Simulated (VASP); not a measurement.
The system is SnO.

```
Sn O
1.0
     0.00000    2.70821    2.69874
     2.70821    0.00000    2.69874
     2.70821    2.70821    0.00000
Sn O
1 1
Direct
  0.00000 0.00000 0.00000
  0.25000 0.25000 0.25000
```

This cell differs from its parent crystal: uniaxial z strain -0.3%.

Base run:

- Program: VASP 6.6.1
- Functional: r2SCAN
- Potentials or basis: VASP PAW PBE potentials, release 64 (Sn_d, O)
- Cutoff: 660 eV
- k mesh: 8 × 8 × 8
- Occupations: fermi-dirac, width 0.02 eV
- Spin: no spin polarisation

Its results: band gap on the k mesh zero (bands 10 and 11 overlap by 0.20 eV); pressure 0.5 GPa.

Task: The run is repeated on the same cell with these changes: functional from r2SCAN to PBE; cutoff from 660 eV to 600 eV. What comes out?

Result: Band gap on the k mesh zero (bands 10 and 11 overlap by 0.20 eV); pressure 2.6 GPa.

Caveats: the structure was generated, so it needn't be the stable form of SnO; semilocal functionals underestimate gaps, and a narrow one can read as zero; spin-orbit coupling is left out, which moves the levels of the heavy elements; the PAW data sets were made with another functional, which shifts forces and pressure a little (at least some runs).

Wall-clock times with 2 atoms in the input: PBE single point, 24 s; r2SCAN single point, 2.2 min. They ran on one MPI rank of Intel Xeon (Emerald Rapids). Launch command: `mpirun -np 1 vasp_std > vasp.out`. The times give a sense of scale, and aren't a controlled comparison. The hosts were shared with other jobs.
